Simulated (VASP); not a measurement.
# AlN (Cmc2_1) in VASP: single point with PBE

Aim: the single point of AlN with PBE.

Everything below comes from runs of VASP 6.6.1. Logs are shortened: lines on timing, memory, paths and dates and some standing lists are left out, and cuts for length are marked.

## (1) The cell of the first run

The typed cell holds 36 atoms: a = 9.389 Å, b = 9.389 Å, c = 5.017 Å, α = 90.00°, β = 90.00°, γ = 120.00°.

## (2) Single point, PBE

The input, INCAR:

```
  PREC = Accurate
  ENCUT = 520
  EDIFF = 1E-6
  ISMEAR = -1
  SIGMA = 0.01
  LREAL = Auto
  LASPH = T
  NELM = 80
  ALGO = Normal
  ISIF = 2
  LWAVE = F
  LCHARG = F
  GGA = PE
  NBANDS = 96
```

The input, KPOINTS:

```
Automatic mesh
0
Gamma
  2 2 4
  0.5 0.5 0.5
```

The input, POSCAR:

```
AlN
1.0
    9.3892708701      0.0000000899      0.0000000000
   -4.6946355101      8.1313470499      0.0000000000
    0.0000000000      0.0000000000      5.0174032950
Al N
18 18
Direct
    0.2222792675      0.1110546307      0.4992814114
    0.1110546307      0.2222792675      0.9992814114
    0.2222792675      0.4443879641      0.4992814114
    0.1110546307      0.5556126009      0.9992814114
    0.2222792675      0.7777212974      0.4992814114
    0.1110546307      0.8889459342      0.9992814114
    0.5556126009      0.1110546307      0.4992814114
    0.4443879641      0.2222792675      0.9992814114
    0.5556126009      0.4443879641      0.4992814114
    0.4443879641      0.5556126009      0.9992814114
    0.5556126009      0.7777212974      0.4992814114
    0.4443879641      0.8889459342      0.9992814114
    0.8889459342      0.1110546307      0.4992814114
    0.7777212974      0.2222792675      0.9992814114
    0.8889459342      0.4443879641      0.4992814114
    0.7777212974      0.5556126009      0.9992814114
    0.8889459342      0.7777212974      0.4992814114
    0.7777212974      0.8889459342      0.9992814114
    0.2221135952      0.1112191732      0.8807185886
    0.1112191732      0.2221135952      0.3807185886
    0.2221135952      0.4445525065      0.8807185886
    0.1112191732      0.5554469286      0.3807185886
    0.2221135952      0.7778858399      0.8807185886
    0.1112191732      0.8887802619      0.3807185886
    0.5554469286      0.1112191732      0.8807185886
    0.4445525065      0.2221135952      0.3807185886
    0.5554469286      0.4445525065      0.8807185886
    0.4445525065      0.5554469286      0.3807185886
    0.5554469286      0.7778858399      0.8807185886
    0.4445525065      0.8887802619      0.3807185886
    0.8887802619      0.1112191732      0.8807185886
    0.7778858399      0.2221135952      0.3807185886
    0.8887802619      0.4445525065      0.8807185886
    0.7778858399      0.5554469286      0.3807185886
    0.8887802619      0.7778858399      0.8807185886
    0.7778858399      0.8887802619      0.3807185886
```

Potentials or basis: VASP PAW PBE potentials, release 64 (Al, N).

Run with:

```
$ cat potpaw_PBE.64/Al/POTCAR potpaw_PBE.64/N/POTCAR > POTCAR
$ mpirun -np 1 vasp_std > vasp.out
```

OUTCAR:

```text
PREC = Accurate
   ENCUT = 520
   EDIFF = 1E-6
   ISMEAR = -1
   LREAL = Auto
   LASPH = T
   NELM = 80
   ISIF = 2
   GGA = PE

 ion  position               nearest neighbor table
   1  0.222  0.111  0.499-  20 1.90  26 1.90  24 1.90  19 1.91   6 3.09   6 3.09   8 3.09   8 3.09
                             2 3.09   2 3.09   5 3.13  17 3.13   3 3.13  13 3.13   9 3.13   7 3.13
   2  0.111  0.222  0.999-  19 1.90  21 1.90  31 1.90  20 1.91  13 3.09  13 3.09   3 3.09   3 3.09
                             1 3.09   1 3.09   6 3.13  18 3.13   4 3.13  14 3.13  10 3.13   8 3.13
   3  0.222  0.444  0.499-  22 1.90  28 1.90  20 1.90  21 1.91   2 3.09   2 3.09  10 3.09  10 3.09
                             4 3.09   4 3.09   5 3.13   1 3.13  15 3.13  13 3.13  11 3.13   9 3.13
   4  0.111  0.556  0.999-  21 1.90  23 1.90  33 1.90  22 1.91   5 3.09   5 3.09  15 3.09  15 3.09
                             3 3.09   3 3.09   6 3.13   2 3.13  16 3.13  14 3.13  12 3.13  10 3.13
   5  0.222  0.778  0.499-  24 1.90  30 1.90  22 1.90  23 1.91   4 3.09   4 3.09  12 3.09  12 3.09
                             6 3.09   6 3.09   3 3.13   1 3.13  15 3.13  17 3.13   7 3.13  11 3.13
   6  0.111  0.889  0.999-  23 1.90  19 1.90  35 1.90  24 1.91   1 3.09   1 3.09  17 3.09  17 3.09
                             5 3.09   5 3.09   2 3.13   4 3.13  16 3.13  18 3.13   8 3.13  12 3.13
   7  0.556  0.111  0.499-  26 1.90  32 1.90  30 1.90  25 1.91  12 3.09  12 3.09  14 3.09  14 3.09
                             8 3.09   8 3.09  11 3.13   9 3.13  13 3.13  15 3.13   5 3.13   1 3.13
   8  0.444  0.222  0.999-  25 1.90  27 1.90  19 1.90  26 1.91   9 3.09   9 3.09   1 3.09   1 3.09
                             7 3.09   7 3.09  12 3.13  10 3.13  14 3.13  16 3.13   6 3.13   2 3.13
   9  0.556  0.444  0.499-  28 1.90  34 1.90  26 1.90  27 1.91  16 3.09  16 3.09   8 3.09   8 3.09
[... 44 lines left out ...]
 A1 = (   9.3892708701,   0.0000000899,   0.0000000000)
 A2 = (  -4.6946355101,   8.1313470499,   0.0000000000)
 A3 = (   0.0000000000,   0.0000000000,   5.0174032950)

Analysis of symmetry for initial positions (statically):
=====================================================================
 Subroutine PRICEL returns following result:

  LATTYP: Found a hexagonal cell.
 ALAT       =     3.1297569573
 C/A-ratio  =     1.6031287296

  Lattice vectors:

 A1 = (   3.1297569573,   0.0000000300,   0.0000000000)
 A2 = (  -1.5648785032,   2.7104490164,   0.0000000000)
 A3 = (   0.0000000000,   0.0000000000,   5.0174032950)

   9 primitive cells build up your supercell.

 Routine SETGRP: Setting up the symmetry group for a
 hexagonal supercell.

 Subroutine GETGRP returns: Found  4 space group operations
 (whereof  2 operations were pure point group operations)
 out of a pool of 24 trial point group operations.

The static configuration has the point symmetry C_1h.
 The point group associated with its full space group is C_2v.

Analysis of symmetry for dynamics (positions and initial velocities):
=====================================================================
 Subroutine PRICEL returns following result:

  LATTYP: Found a hexagonal cell.
 ALAT       =     3.1297569573
 C/A-ratio  =     1.6031287296

  Lattice vectors:

 A1 = (   3.1297569573,   0.0000000300,   0.0000000000)
 A2 = (  -1.5648785032,   2.7104490164,   0.0000000000)
 A3 = (   0.0000000000,   0.0000000000,   5.0174032950)

   9 primitive cells build up your supercell.

 Routine SETGRP: Setting up the symmetry group for a
 hexagonal supercell.

 Subroutine GETGRP returns: Found  4 space group operations
 (whereof  2 operations were pure point group operations)
 out of a pool of 24 trial point group operations.

The dynamic configuration has the point symmetry C_1h.
 The point group associated with its full space group is C_2v.

 Subroutine INISYM returns: Found  4 space group operations
 (whereof  2 operations are pure point group operations),
 and found     9 'primitive' translations

----------------------------------------------------------------------------------------

                                     Primitive cell

  volume of cell :      42.5629

  direct lattice vectors                    reciprocal lattice vectors
     3.129756957  0.000000030  0.000000000     0.319513626  0.184471282  0.000000000
    -1.564878503  2.710449016  0.000000000    -0.000000004  0.368942558  0.000000000
     0.000000000  0.000000000  5.017403295     0.000000000  0.000000000  0.199306283

  length of vectors
     3.129756957  3.129756955  5.017403295     0.368942558  0.368942558  0.199306283

  position of ions in fractional coordinates (direct lattice)
     0.666837802  0.333163892  0.499281411
     0.333163892  0.666837803  0.999281411
     0.666340785  0.333657520  0.880718589
     0.333657520  0.666340786  0.380718589

  ion indices of the primitive-cell ions
   primitive index   ion index
                 1           1
                 2           2
                 3          19
                 4          20

----------------------------------------------------------------------------------------

 KPOINTS: Automatic mesh

Automatic generation of k-mesh.
 Grid dimensions read from file:
 generate k-points for:    2    2    4

 Generating k-lattice:

  Cartesian coordinates                     Fractional coordinates (reciprocal lattice)
     0.053252271  0.030745214  0.000000000     0.500000000  0.000000000  0.000000000
    -0.000000001  0.061490426  0.000000000     0.000000000  0.500000000  0.000000000
     0.000000000  0.000000000  0.049826571     0.000000000  0.000000000  0.250000000

  Length of vectors
     0.061490426  0.061490426  0.049826571

  Shift w.r.t. Gamma in fractional coordinates (k-lattice)
     0.500000000  0.500000000  0.500000000

 Subroutine IBZKPT returns following result:
 ===========================================

 Found      8 irreducible k-points:

 Following reciprocal coordinates:
            Coordinates               Weight
  0.250000  0.250000  0.125000      4.000000
 -0.250000  0.500000  0.125000      8.000000
 -0.250000  0.250000  0.125000      4.000000
 -0.250000  0.000000  0.125000      8.000000
  0.250000  0.250000  0.375000      4.000000
 -0.250000  0.500000  0.375000      8.000000
 -0.250000  0.250000  0.375000      4.000000
 -0.250000  0.000000  0.375000      8.000000
   k-points           NKPTS =      8   k-points in BZ     NKDIM =      8   number of bands    NBANDS=     96
   number of dos      NEDOS =    301   number of ions     NIONS =     36
   total plane-waves  NPLWV = 196000
   dimension x,y,z NGX =    70 NGY =   70 NGZ =   40
   dimension x,y,z NGXF=   140 NGYF=  140 NGZF=   80
   ions per type =              18  18
   NGX,Y,Z   is equivalent  to a cutoff of  12.39, 12.39, 13.25 a.u.
   NGXF,Y,Z  is equivalent  to a cutoff of  24.79, 24.79, 26.51 a.u.
 SYSTEM =  unknown system
   PREC   = accura    normal or accurate (medium, high low for compatibility)
   ISTART =      0    job   : 0-new  1-cont  2-samecut
   ICHARG =      2    charge: 1-file 2-atom 10-const
   ISPIN  =      1    spin polarized calculation?
   LNONCOLLINEAR =      F non collinear calculations
   LSORBIT =      F    spin-orbit coupling
   LASPH  =      T    aspherical Exc in radial PAW
   ENCUT  =  520.0 eV  38.22 Ry    6.18 a.u.  17.46 17.46  9.33*2*pi/ulx,y,z
   NELM   =     80;   NELMIN=  2; NELMDL= -5     # of ELM steps
   EDIFF  = 0.1E-05   stopping-criterion for ELM
   LREAL  =      T    real-space projection
   EDIFFG = 0.1E-04   stopping-criterion for IOM
   NSW    =      0    number of steps for IOM
   IBRION =     -1    ionic relax: 0-MD 1-quasi-New 2-CG
   NFREE  =      0    steps in history (QN), initial steepest desc. (CG)
   ISIF   =      2    stress and relaxation
   ISYM   =      2    0-nonsym 1-usesym 2-fastsym
   POTIM  = 0.5000    time-step for ionic-motion
   TEBEG  =    0.0;   TEEND  =   0.0 temperature during run
   PSTRESS=    0.0 pullay stress
   NELECT =     144.0000    total number of electrons
   NUPDOWN=      -1.0000    fix difference up-down
   EMIN   =  10.00;   EMAX   =-10.00  energy-range for DOS
   EFERMI =   0.00;   METHOD = LEGACY
   ISMEAR =    -1;   SIGMA  =   0.01  broadening in eV -4-tet -1-fermi 0-gaus
   EFERMI_NEDOS =   21; number of points for ismear=-14 and -15
   IALGO  =     38    algorithm
   IMIX   =      4    mixing-type and parameters
     AMIX     =   0.40;   BMIX     =  1.00
     AMIX_MAG =   1.60;   BMIX_MAG =  1.00
  volume/ion in A,a.u.               =      10.64        71.81
  Fermi-wavevector in a.u.,A,eV,Ry     =   1.181511  2.232733 18.993310  1.395969
  Thomas-Fermi vector in A             =   2.317783
   LORBIT       =      0    0 simple, 1 ext, 2 COOP (PROOUT), +10 PAW based schemes
   GGA     = PE    functional components
   LHFCALC =     F    Hartree Fock is set to
   AEXX    =    0.0000 exact exchange contribution
   IVDW    =     0    specifies the selected vdW correction
   LEPSILON=     F    determine dielectric tensor
   LRPA    =     F    only Hartree local field effects (RPA)
 non-spin polarized calculation
  energy-cutoff  :      520.00
  volume of cell :      383.07
 maximum number of plane-waves:     10326
 NGX is ok and might be reduce to    70

 number of electron     143.9999984 magnetization

 Free energy of the ion-electron system (eV)
  ---------------------------------------------------
  ext. energy  EPLUGINS =         0.00000000
  ---------------------------------------------------
  free energy    TOTEN  =      -268.03210972 eV

  energy without entropy =     -268.03210972  energy(sigma->0) =     -268.03210972

 E-fermi :   6.0586     XC(G=0): -10.8289

 val. band max:        5.7774027823   @ k =  -0.2500   0.2500   0.1250
 cond. band min:      10.6777351549   @ k =  -0.2500   0.2500   0.1250
 fundamental gap:      4.9003323726
 Fermi energy:         6.0585599973

 k-point     1 :       0.2500    0.2500    0.1250
  band No.  band energies     occupation
      1      -8.7891      2.00000
      2      -8.4688      2.00000
      3      -8.4688      2.00000
      4      -7.6554      2.00000
      5      -7.6554      2.00000
      6      -7.2465      2.00000
[... 685 lines left out ...]
     83      12.3044      0.00000
     84      12.3085      0.00000
 [bands above 84 left out]

------------------------ aborting loop because EDIFF is reached ----------------------------------------

  FORCE on cell =-STRESS in cart. coord.  units (eV):
  Direction    XX          YY          ZZ          XY          YZ          ZX
  --------------------------------------------------------------------------------------
  -------------------------------------------------------------------------------------
  Total       -0.4296240     -0.6104559     -0.2515192     -0.1566050      0.0000000      0.0000000
  in kB       -1.7969077     -2.5532393     -1.0519821     -0.6550023      0.0000000      0.0000000
  external PRESSURE =      -1.8007097 kB  Pullay stress =       0.0000000 kB

 VOLUME and BASIS-vectors are now :
 -----------------------------------------------------------------------------
  energy-cutoff  :      520.00
  volume of cell :      383.07
      direct lattice vectors                 reciprocal lattice vectors
     9.389270870  0.000000090  0.000000000     0.106504542  0.061490427  0.000000000
    -4.694635510  8.131347050  0.000000000    -0.000000001  0.122980853  0.000000000
     0.000000000  0.000000000  5.017403295     0.000000000  0.000000000  0.199306283

 POSITION                                       TOTAL-FORCE (eV/Angst)
 -----------------------------------------------------------------------------------
      1.56568      0.90302      2.50510         0.004960     -0.002863     -0.004966
     -0.00080      1.80743      5.01380        -0.004960      0.002863     -0.004966
      0.00080      3.61347      2.50510         0.004960     -0.002863     -0.004966
     -1.56568      4.51788      5.01380        -0.004960      0.002863     -0.004966
     -1.56408      6.32392      2.50510         0.004960     -0.002863     -0.004966
     -3.13056      7.22833      5.01380        -0.004960      0.002863     -0.004966
[... 28 lines left out ...]
      4.69311      6.32526      4.41892         0.014957     -0.008635      0.004966
      3.13128      7.22698      1.91022        -0.014957      0.008635      0.004966
 -----------------------------------------------------------------------------------
    total drift:                                0.034702      0.041700      0.012423

  FREE ENERGIE OF THE ION-ELECTRON SYSTEM (eV)
  ---------------------------------------------------
  free  energy   TOTEN  =      -268.0321097195 eV

  energy  without entropy=     -268.0321097195  energy(sigma->0) =     -268.03210972
```

It took 4.6 min on 1 thread of Intel Xeon Platinum 8559C (Emerald Rapids), shared host; peak memory 0.52 GiB.

What came out:

- Free energy: -268.0321 eV
- Pressure: -0.2 GPa
- Largest force: 0.018 eV/Å
- Band gap on the k mesh: 4.90 eV

Forces on the atoms (eV/Å):
```
Al   0.005 -0.003 -0.005
Al  -0.005  0.003 -0.005
Al   0.005 -0.003 -0.005
Al  -0.005  0.003 -0.005
Al   0.005 -0.003 -0.005
Al  -0.005  0.003 -0.005
Al   0.005 -0.003 -0.005
Al  -0.005  0.003 -0.005
Al   0.005 -0.003 -0.005
Al  -0.005  0.003 -0.005
Al   0.005 -0.003 -0.005
Al  -0.005  0.003 -0.005
Al   0.005 -0.003 -0.005
Al  -0.005  0.003 -0.005
Al   0.005 -0.003 -0.005
Al  -0.005  0.003 -0.005
Al   0.005 -0.003 -0.005
Al  -0.005  0.003 -0.005
N    0.015 -0.009  0.005
N   -0.015  0.009  0.005
N    0.015 -0.009  0.005
N   -0.015  0.009  0.005
N    0.015 -0.009  0.005
N   -0.015  0.009  0.005
N    0.015 -0.009  0.005
N   -0.015  0.009  0.005
N    0.015 -0.009  0.005
N   -0.015  0.009  0.005
N    0.015 -0.009  0.005
N   -0.015  0.009  0.005
N    0.015 -0.009  0.005
N   -0.015  0.009  0.005
N    0.015 -0.009  0.005
N   -0.015  0.009  0.005
N    0.015 -0.009  0.005
N   -0.015  0.009  0.005
```

Caveat: a shifted mesh leaves out Γ, where band edges can lie. A k mesh can miss the band edges.
